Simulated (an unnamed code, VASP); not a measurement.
# TeP2: VASP beside the unnamed code

```
Te P
1.0
     0.00000    3.55662    3.55662
     3.55662    0.00000    3.55662
     3.55662    3.55662    0.00000
Te P
1 2
Direct
  0.50000 0.50000 0.50000
  0.25000 0.25000 0.25000
  0.75000 0.75000 0.75000
```

Alike in both runs: task relaxation of cell and atoms; functional PBE; k mesh 4 × 4 × 4; occupations gaussian, width 0.1 eV; no spin polarisation.

```csv
,VASP,unnamed code
version,VASP 6.6.1,unnamed code
potentials or method,"VASP PAW PBE potentials, release 64 (Te, P), cutoff 600 eV","scalar-relativistic, plane waves, PAW"
valence electrons in the cell,16,26
```

```tsv
	VASP	unnamed code	unnamed code less VASP
gap on the k mesh at the Fermi level, each at its own relaxed structure (eV)	none	none	-
relaxed volume (Å³/atom)	23.08	23.09	+0.011
relaxed cell length with the largest relative difference (Å)	4.609	4.610	+0.0007
```

A gap of «none» marks a metal or a gap that the smearing closes. VASP's potentials hold 16 valence electrons a cell and the unnamed code's 26, so a difference there can come from the potentials and not from the codes.

The k mesh is coarse, so the values compare programs but aren't converged. Neither program's run includes spin-orbit coupling. Noted on VASP's run: the volume moved by over 15 %.

Time and hardware:

|  | VASP | unnamed code |
| --- | --- | --- |
| wall time | not given | 5.5 s |
| run on | 1 core | 1 thread |
| processor | Intel Xeon 6975P-C (Granite Rapids) | Arm Neoverse V2 |
| launch command | `mpirun -np 1 vasp_std > vasp.out` | `dft run input.yaml --threads 1 --pin off --max-ram 2560MiB --backend cpu --events-out ev --progress --plain --runs-dir out` |

Each time is that of a single run on a shared host, so it is rough. The unnamed code's time covers its whole relaxation, of 6 steps. The unnamed code was a development build. These times show the scale of the cost.
